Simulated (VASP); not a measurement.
# BP2 (P6/mmm) in VASP: further runs

BP2 is run at these levels: PBE; tasks: single point, relaxation of cell and atoms.

All numbers are computed with VASP 6.6.1; they aren't measurements. Logs are shortened: lines on timing, memory, paths and dates and some standing lists are left out, and cuts for length are marked.

## 1. The cell of the first run

Symmetry: P6/mmm, No. 191, hexagonal system. Conventional cell: a = 4.187 Å, b = 4.187 Å, c = 2.346 Å, α = 90.00°, β = 90.00°, γ = 120.00°. Within 3.1 Å of B (site symmetry 6/mmm) lie 2 B at 2.35 Å and 12 P at 2.69 Å. P (site symmetry -6m2) has 5 P at 2.35 to 2.42 Å and 6 B at 2.69 Å within 3.1 Å.

## 2. Single point, PBE

INCAR reads:

```
PREC = Accurate
ENCUT = 520
EDIFF = 1E-7
ISMEAR = 0
SIGMA = 0.1
LREAL = False
LASPH = True
NELM = 80
ALGO = Normal
ISIF = 2
LWAVE = False
LCHARG = False
GGA = PE
NBANDS = 14
```

KPOINTS reads:

```
Automatic mesh
0
Gamma
  12 12 18
```

POSCAR reads:

```
BP2
1.0
    4.1872587473      0.0000000000      0.0000000000
   -2.0936293736      3.6262724474      0.0000000000
    0.0000000000      0.0000000000      2.3463271521
B P
1 2
Direct
    0.0000000000      0.0000000000      0.0000000000
    0.6666666667      0.3333333333      0.5000000000
    0.3333333333      0.6666666667      0.5000000000
```

Potentials or basis: VASP PAW PBE potentials, release 64 (B, P).

Run with:

```bash
$ cat potpaw_PBE.64/B/POTCAR potpaw_PBE.64/P/POTCAR > POTCAR
$ mpirun -np 1 vasp_std > vasp.out
```

OUTCAR:

```text
PREC = Accurate
   ENCUT = 520
   EDIFF = 1E-7
   ISMEAR = 0
   LREAL = False
   LASPH = True
   NELM = 80
   ISIF = 2
   GGA = PE

 ion  position               nearest neighbor table
   1  0.000  0.000  0.000-
   2  0.667  0.333  0.500-   3 2.42   3 2.42   3 2.42
   3  0.333  0.667  0.500-   2 2.42   2 2.42   2 2.42

  LATTYP: Found a hexagonal cell.
 ALAT       =     4.1872587473
 C/A-ratio  =     0.5603492150

  Lattice vectors:

 A1 = (   4.1872587473,   0.0000000000,   0.0000000000)
 A2 = (  -2.0936293736,   3.6262724474,   0.0000000000)
 A3 = (   0.0000000000,   0.0000000000,   2.3463271521)

Analysis of symmetry for initial positions (statically):
=====================================================================
 Subroutine PRICEL returns:
 Original cell was already a primitive cell.

 Routine SETGRP: Setting up the symmetry group for a
 hexagonal supercell.

 Subroutine GETGRP returns: Found 24 space group operations
 (whereof 24 operations were pure point group operations)
 out of a pool of 24 trial point group operations.

The static configuration has the point symmetry D_6h.

Analysis of symmetry for dynamics (positions and initial velocities):
=====================================================================
 Subroutine PRICEL returns:
 Original cell was already a primitive cell.

 Routine SETGRP: Setting up the symmetry group for a
 hexagonal supercell.

 Subroutine GETGRP returns: Found 24 space group operations
 (whereof 24 operations were pure point group operations)
 out of a pool of 24 trial point group operations.

The dynamic configuration has the point symmetry D_6h.

 Subroutine INISYM returns: Found 24 space group operations
 (whereof 24 operations are pure point group operations),
 and found     1 'primitive' translations

----------------------------------------------------------------------------------------

                                     Primitive cell

  volume of cell :      35.6270

  direct lattice vectors                    reciprocal lattice vectors
     4.187258747  0.000000000  0.000000000     0.238819729  0.137882635  0.000000000
    -2.093629374  3.626272447  0.000000000     0.000000000  0.275765270  0.000000000
     0.000000000  0.000000000  2.346327152     0.000000000  0.000000000  0.426198026

  length of vectors
     4.187258747  4.187258747  2.346327152     0.275765270  0.275765270  0.426198026

  position of ions in fractional coordinates (direct lattice)
     0.000000000  0.000000000  0.000000000
     0.666666667  0.333333333  0.500000000
     0.333333333  0.666666667  0.500000000

  ion indices of the primitive-cell ions
   primitive index   ion index
                 1           1
                 2           2
                 3           3

----------------------------------------------------------------------------------------

 KPOINTS: Automatic mesh

Automatic generation of k-mesh.
 Grid dimensions read from file:
 generate k-points for:   12   12   18

 Generating k-lattice:

  Cartesian coordinates                     Fractional coordinates (reciprocal lattice)
     0.019901644  0.011490220  0.000000000     0.083333333  0.000000000  0.000000000
     0.000000000  0.022980439  0.000000000     0.000000000  0.083333333  0.000000000
     0.000000000  0.000000000  0.023677668     0.000000000  0.000000000  0.055555556

  Length of vectors
     0.022980439  0.022980439  0.023677668

  Shift w.r.t. Gamma in fractional coordinates (k-lattice)
     0.000000000  0.000000000  0.000000000

 Subroutine IBZKPT returns following result:
 ===========================================

 Found    190 irreducible k-points:

 Following reciprocal coordinates:
            Coordinates               Weight
  0.000000  0.000000  0.000000      1.000000
  0.083333 -0.000000  0.000000      6.000000
  0.166667  0.000000  0.000000      6.000000
  0.250000 -0.000000  0.000000      6.000000
  0.333333  0.000000  0.000000      6.000000
  0.416667  0.000000  0.000000      6.000000
[... 16 lines left out ...]
  0.250000 -0.000000  0.055556     12.000000
  0.333333  0.000000  0.055556     12.000000
 [... further k-points ...]
   k-points           NKPTS =    190   k-points in BZ     NKDIM =    190   number of bands    NBANDS=     14
   number of dos      NEDOS =    301   number of ions     NIONS =      3
   total plane-waves  NPLWV =  18432
   dimension x,y,z NGX =    32 NGY =   32 NGZ =   18
   dimension x,y,z NGXF=    64 NGYF=   64 NGZF=   36
   ions per type =               1   2
   NGX,Y,Z   is equivalent  to a cutoff of  12.70, 12.70, 12.75 a.u.
   NGXF,Y,Z  is equivalent  to a cutoff of  25.41, 25.41, 25.51 a.u.
 SYSTEM =  unknown system
   PREC   = accura    normal or accurate (medium, high low for compatibility)
   ISTART =      0    job   : 0-new  1-cont  2-samecut
   ICHARG =      2    charge: 1-file 2-atom 10-const
   ISPIN  =      1    spin polarized calculation?
   LNONCOLLINEAR =      F non collinear calculations
   LSORBIT =      F    spin-orbit coupling
   LASPH  =      T    aspherical Exc in radial PAW
   ENCUT  =  520.0 eV  38.22 Ry    6.18 a.u.   7.79  7.79  4.36*2*pi/ulx,y,z
   NELM   =     80;   NELMIN=  2; NELMDL= -5     # of ELM steps
   EDIFF  = 0.1E-06   stopping-criterion for ELM
   LREAL  =      F    real-space projection
   EDIFFG = 0.1E-05   stopping-criterion for IOM
   NSW    =      0    number of steps for IOM
   IBRION =     -1    ionic relax: 0-MD 1-quasi-New 2-CG
   NFREE  =      0    steps in history (QN), initial steepest desc. (CG)
   ISIF   =      2    stress and relaxation
   ISYM   =      2    0-nonsym 1-usesym 2-fastsym
   POTIM  = 0.5000    time-step for ionic-motion
   TEBEG  =    0.0;   TEEND  =   0.0 temperature during run
   PSTRESS=    0.0 pullay stress
   NELECT =      13.0000    total number of electrons
   NUPDOWN=      -1.0000    fix difference up-down
   EMIN   =  10.00;   EMAX   =-10.00  energy-range for DOS
   EFERMI =   0.00;   METHOD = LEGACY
   ISMEAR =     0;   SIGMA  =   0.10  broadening in eV -4-tet -1-fermi 0-gaus
   EFERMI_NEDOS =   21; number of points for ismear=-14 and -15
   IALGO  =     38    algorithm
   IMIX   =      4    mixing-type and parameters
     AMIX     =   0.40;   BMIX     =  1.00
     AMIX_MAG =   1.60;   BMIX_MAG =  1.00
  volume/ion in A,a.u.               =      11.88        80.14
  Fermi-wavevector in a.u.,A,eV,Ry     =   1.169849  2.210693 18.620197  1.368546
  Thomas-Fermi vector in A             =   2.306316
   LORBIT       =      0    0 simple, 1 ext, 2 COOP (PROOUT), +10 PAW based schemes
   GGA     = PE    functional components
   LHFCALC =     F    Hartree Fock is set to
   AEXX    =    0.0000 exact exchange contribution
   IVDW    =     0    specifies the selected vdW correction
   LEPSILON=     F    determine dielectric tensor
   LRPA    =     F    only Hartree local field effects (RPA)
 non-spin polarized calculation
 Gauss-broadening in eV      SIGMA  =   0.10
  energy-cutoff  :      520.00
  volume of cell :       35.63
 maximum number of plane-waves:       978
 NGX is ok and might be reduce to    32
   NGX = 15   NGY = 15   NGZ =  9

 number of electron      13.0000001 magnetization

 Free energy of the ion-electron system (eV)
  ---------------------------------------------------
  ext. energy  EPLUGINS =         0.00000000
  ---------------------------------------------------
  free energy    TOTEN  =       -13.65835703 eV

  energy without entropy =      -13.65227914  energy(sigma->0) =      -13.65531809

 E-fermi :   9.6661     XC(G=0): -11.6932

 val. band max:        9.6562076832   @ k =   0.0833  -0.0000   0.3889
 cond. band min:       9.6783133034   @ k =   0.3333   0.3333   0.3889
 fundamental gap:      0.0221056201
 Fermi energy:         9.6661004468

 k-point     1 :       0.0000    0.0000    0.0000
  band No.  band energies     occupation
      1      -7.2903      2.00000
      2       0.5698      2.00000
      3       3.2818      2.00000
      4       3.2818      2.00000
      5       4.5619      2.00000
      6       4.9423      2.00000
      7       4.9423      2.00000
      8      15.2955      0.00000
      9      17.6810      0.00000
     10      17.6810      0.00000
     11      17.9157      0.00000
     12      19.5617      0.00000
     13      20.7742      0.00000
     14      24.6561      0.00000

 k-point     2 :       0.0833   -0.0000    0.0000
  band No.  band energies     occupation
      1      -7.2231      2.00000
      2       0.1516      2.00000
      3       2.9880      2.00000
      4       3.1867      2.00000
      5       4.1710      2.00000
      6       5.3732      2.00000
      7       6.0917      2.00000
      8      15.3540      0.00000
      9      17.0241      0.00000
     10      17.5000      0.00000
     11      18.2256      0.00000
     12      19.5027      0.00000
     13      20.6542      0.00000
     14      24.1700      0.00000

 k-point     3 :       0.1667    0.0000    0.0000
  band No.  band energies     occupation
      1      -7.0231      2.00000
      2      -0.7489      2.00000
      3       2.4853      2.00000
      4       2.5108      2.00000
      5       4.9037      2.00000
      6       6.2858      2.00000
      7       7.6649      2.00000
      8      15.5282      0.00000
      9      15.8830      0.00000
     10      16.9222      0.00000
     11      18.4733      0.00000
     12      19.3249      0.00000
     13      20.3367      0.00000
     14      23.2845      0.00000
[... 324 lines left out ...]
 k-point    23 :       0.2500   -0.0000    0.0556
  band No.  band energies     occupation
      1      -6.6173      2.00000
      2      -1.6939      2.00000
      3       1.9869      2.00000
      4       2.1113      2.00000
      5       6.0480      2.00000
      6       7.4830      2.00000
      7       9.4560      1.99704
      8      14.1078      0.00000
      9      15.0805      0.00000
     10      15.9455      0.00000
     11      18.1307      0.00000
     12      19.0557      0.00000
     13      20.2622      0.00000
     14      22.5510      0.00000

 k-point    24 :       0.3333    0.0000    0.0556
  band No.  band energies     occupation
      1      -6.1765      2.00000
      2      -2.6832      2.00000
      3       1.5709      2.00000
      4       1.7779      2.00000
      5       7.2716      2.00000
      6       8.7522      2.00000
      7      11.2235      0.00000
      8      12.9611      0.00000
      9      14.6395      0.00000
     10      15.1287      0.00000
     11      17.6252      0.00000
     12      18.7343      0.00000
     13      20.1724      0.00000
     14      21.9377      0.00000

 [... further k-points ...]
[... 5 lines left out ...]
  --------------------------------------------------------------------------------------
  -------------------------------------------------------------------------------------
  Total       -0.0386207     -0.0386207     -0.0719907     -0.0000000      0.0000000      0.0000000
  in kB       -1.7368104     -1.7368104     -3.2374888     -0.0000000      0.0000000      0.0000000
  external PRESSURE =      -2.2370366 kB  Pullay stress =       0.0000000 kB

 VOLUME and BASIS-vectors are now :
 -----------------------------------------------------------------------------
  energy-cutoff  :      520.00
  volume of cell :       35.63
      direct lattice vectors                 reciprocal lattice vectors
     4.187258747  0.000000000  0.000000000     0.238819729  0.137882635  0.000000000
    -2.093629374  3.626272447  0.000000000     0.000000000  0.275765270  0.000000000
     0.000000000  0.000000000  2.346327152     0.000000000  0.000000000  0.426198026

 POSITION                                       TOTAL-FORCE (eV/Angst)
 -----------------------------------------------------------------------------------
      0.00000      0.00000      0.00000        -0.000000      0.000000      0.000000
      2.09363      1.20876      1.17316         0.000000     -0.000000      0.000000
     -0.00000      2.41751      1.17316        -0.000000      0.000000      0.000000
 -----------------------------------------------------------------------------------
    total drift:                               -0.000000      0.000000      0.000000

  FREE ENERGIE OF THE ION-ELECTRON SYSTEM (eV)
  ---------------------------------------------------
  free  energy   TOTEN  =       -13.6583570304 eV

  energy  without entropy=      -13.6522791420  energy(sigma->0) =      -13.65531809
```

It took 32 s on 1 thread of Intel Xeon Platinum 8488C (Sapphire Rapids), shared host; peak memory 0.2 GiB.

What came out:

- Free energy: -13.6584 eV
- Pressure: -0.2 GPa
- Band gap on the k mesh: zero (an odd number of electrons rules out a gap without spin polarisation)

Stress tensor (GPa, compression positive):
```
-0.17  0.00  0.00
 0.00 -0.17  0.00
 0.00  0.00 -0.32
```

## 3. Relaxation of cell and atoms, PBE

This run uses another cell than the first one, of 11.71 Å³/atom.

INCAR reads:

```
SYSTEM = BP2
PREC = Accurate
ENCUT = 600
EDIFF = 1E-7
ISMEAR = 0
SIGMA = 0.1
LREAL = .False.
LASPH = .True.
NELM = 60
ALGO = Normal
ISIF = 3
LWAVE = .False.
LCHARG = .False.
GGA = PE
IBRION = 2
NSW = 80
EDIFFG = -0.01
```

KPOINTS reads:

```
regular mesh
0
Gamma
  12 12 18
  0 0 0
```

POSCAR reads:

```
BP2
1.0
    4.1329432785      0.0000000000      0.0000000000
   -2.0664716392      3.5792338716      0.0000000000
    0.0000000000      0.0000000000      2.3756848438
B P
1 2
Direct
    0.0000000000      0.0000000000      0.0000000000
    0.6666666667      0.3333333333      0.5000000000
    0.3333333333      0.6666666667      0.5000000000
```

Potentials or basis: VASP PAW PBE potentials, release 64 (B, P).

Run with:

```bash
$ cat potpaw_PBE.64/B/POTCAR potpaw_PBE.64/P/POTCAR > POTCAR
$ mpirun -np 1 vasp_std > vasp.out
```

Run time: 2.5 min. Hardware: 1 thread of Intel Xeon Platinum 8488C (Sapphire Rapids), shared host; peak memory 0.22 GiB.

Results (log left out):

```
Free energy                           : -13.6589 eV
Relaxed volume                        : 11.86 Å³/atom
Relaxed cell                          : a = 4.185 Å, b = 4.185 Å, c = 2.345 Å, α = 90.00°, β = 90.00°, γ = 120.00°
Space group after relaxing (to 0.1 Å) : P6/mmm (No. 191)
Energy gained by relaxing             : 3.7 meV/atom
Ionic steps                           : 5
Pressure after relaxing               : -0.1 GPa
Band gap on the k mesh                : zero (an odd number of electrons rules out a gap without spin polarisation)
```

The path:
| step | energy change (eV) | largest force (eV/Å) | pressure (GPa) | volume (Å³) |
| --- | --- | --- | --- | --- |
| 1 | 0.0000 | 0.0000 | 0.73 | 35.14 |
| 2 | -0.0093 | 0.0000 | 0.19 | 35.41 |
| 3 | -0.0109 | 0.0000 | -0.15 | 35.62 |
| 4 | -0.0112 | 0.0000 | -0.05 | 35.56 |
| 5 | -0.0112 | 0.0000 | -0.06 | 35.57 |

Final structure:
```
B P
1.0
     4.18513    0.00000    0.00000
    -2.09256    3.62443    0.00000
     0.00000    0.00000    2.34469
B P
1 2
Cartesian
  -2.0926 3.6244 0.0000
  2.0926 1.2081 1.1723
  0.0000 2.4163 1.1723
```

Levels at points of the mesh, in eV from the Fermi level:
```tsv
k point	band 3	band 4	band 5	band 6	band 7	band 8	band 9	band 10
(0.00, 0.00, 0.00)	-6.39	-6.39	-5.10	-4.73	-4.73	5.65	8.03	8.03
(0.50, 0.00, 0.00)	-8.50	-8.25	0.26	0.34	1.63	2.17	3.93	7.49
(0.00, 0.00, 0.50)	-3.57	-2.49	-2.49	-2.42	-0.86	0.30	1.02	1.02
(0.50, 0.00, 0.50)	-7.95	-6.64	-3.54	-3.22	-2.46	-0.64	3.81	4.32
```

The gap in the log of VASP goes by the Fermi energy; the results here count the filled bands.